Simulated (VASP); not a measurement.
Write the native input for VASP 6.6.1 that does the following.

| Property | Result |
| --- | --- |
| Task | relaxation of cell and atoms |
| Functional | PBE |
| Potentials or basis | VASP PAW PBE potentials, release 64 (Nb_sv, Te, Mo_sv) |
| Cutoff | 500 eV |
| k mesh | 12 × 12 × 2 |
| Occupations | gaussian, width 0.1 eV |
| Spin | no spin polarisation |
| Dipole correction | no |
| Further INCAR settings | ALGO = Normal; EDIFF = 1e-07; IBRION = 2; EDIFFG = -0.01; NSW = 100; ISIF = 3 |

The structure of Nb3Te8Mo lies in POSCAR:

```
Nb3Te8Mo
1.0
    3.6337391770      0.0000000000      0.0000000000
   -1.8168695885      3.1469104380      0.0000000000
    0.0000000000      0.0000000000     29.5807242147
Nb Te Mo
3 8 1
Direct
    0.0000000000      0.0000000000      0.7501582692
    0.0000000000      0.0000000000      0.2498417308
    0.0000000000      0.0000000000      0.5000000000
    0.6666666667      0.3333333333      0.9391375561
    0.6666666667      0.3333333333      0.1866598579
    0.6666666667      0.3333333333      0.4367790967
    0.6666666667      0.3333333333      0.6869182776
    0.3333333333      0.6666666667      0.8133401421
    0.3333333333      0.6666666667      0.0608624439
    0.3333333333      0.6666666667      0.3130817224
    0.3333333333      0.6666666667      0.5632209033
    0.0000000000      0.0000000000      0.0000000000
```

These files were run (other wordings do the same):

INCAR

```
SYSTEM = Nb3Te8Mo
PREC = Accurate ; ENCUT = 500
EDIFF = 1E-7 ; ISMEAR = 0
SIGMA = 0.1 ; LREAL = .False.
LASPH = .True. ; NELM = 120
ALGO = Normal ; ISIF = 3
LWAVE = .False. ; LCHARG = .False.
GGA = PE ; IBRION = 2
NSW = 100 ; EDIFFG = -0.01
GGA_COMPAT = .False. ; NELMIN = 4
KPAR = 4
```

KPOINTS

```
Automatic mesh
0
Gamma
  12 12 2
  0 0 0
```

Potentials or basis: VASP PAW PBE potentials, release 64 (Nb_sv, Te, Mo_sv).

Command:

```bash
$ cat potpaw_PBE.64/Nb_sv/POTCAR potpaw_PBE.64/Te/POTCAR potpaw_PBE.64/Mo_sv/POTCAR > POTCAR
$ mpirun -np 4 vasp_std > vasp.out
```

It gave:

The relaxed volume is 28.30 Å³/atom. The relaxed cell is a = 3.646 Å, b = 3.646 Å, c = 29.496 Å, α = 90.00°, β = 90.00°, γ = 120.00°, the space group after relaxing (to 0.1 Å) is P-3m1 (No. 164) and the energy gained by relaxing is 0.3 meV/atom. The ionic steps are 7 and the pressure after relaxing is 0.0 GPa. The largest force after relaxing is 0.009 eV/Å and the band gap on the k mesh is zero (an odd number of electrons rules out a gap without spin polarisation).

Caveat: spin-orbit coupling is left out, which moves the levels of the heavy elements; this functional lacks dispersion, which binds layers or chains, so the pressure and a relaxed spacing across them are unreliable; an odd number of electrons without spin polarisation forces a metal; a magnetic or distorted state may lie lower.

It took 48 min on 4 MPI ranks on Oxide Virtual Turin-like Processor (shared host), peak memory 0.87 GiB a rank.
